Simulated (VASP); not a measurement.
Here is a VASP 6.6.1 calculation.

File INCAR:

```
  PREC = Accurate
  ENCUT = 520
  EDIFF = 1E-7
  ISMEAR = 0
  SIGMA = 0.15
  LREAL = False
  LASPH = True
  NELM = 80
  ALGO = Fast
  ISIF = 2
  LWAVE = False
  LCHARG = False
  GGA = PE
  NBANDS = 16
```

Contents of KPOINTS:

```
Automatic mesh
0
Gamma
  20 20 20
```

File POSCAR:

```
AlRu
1.0
    3.0040847246      0.0000000000      0.0000000000
    0.0000000000      3.0040847246      0.0000000000
    0.0000000000      0.0000000000      3.0040847246
Al Ru
1 1
Direct
   -0.0529608984     -0.0529608984     -0.1497960415
    0.5000000000      0.5000000000      0.5000000000
```

Potentials or basis: VASP PAW PBE potentials, release 64 (Al, Ru_pv).

Launch:

```sh
$ cat potpaw_PBE.64/Al/POTCAR potpaw_PBE.64/Ru_pv/POTCAR > POTCAR
$ mpirun -np 1 vasp_std > vasp.out
```

Question: What does it give for the largest force?

Answer: 4.754 eV/Å.

Question: What does it give for the band gap on the k mesh?

Answer: Zero (an odd number of electrons rules out a gap without spin polarisation).

Question: Estimate the pressure.

Answer: 18.9 GPa.

Stress tensor (GPa, compression positive):
```
24.04  6.63 11.17
 6.63 24.04 11.17
11.17 11.17  8.65
```

Caveat: the cell differs from its parent crystal (atom 1 (Al) moved by (-0.225, -0.450) A along [1 1 0] and z); the stress differs along the axes, from 9 to 24 GPa; forces of over 1 eV/Å act on the atoms, so gaps and moduli don't describe the material at rest.

Time and hardware: the PBE single point behind this (2 atoms in its input) took 11 min (wall time) on one MPI rank of Intel Xeon Platinum 8259CL (Skylake/Cascade Lake). The host was shared, so the time is rough.
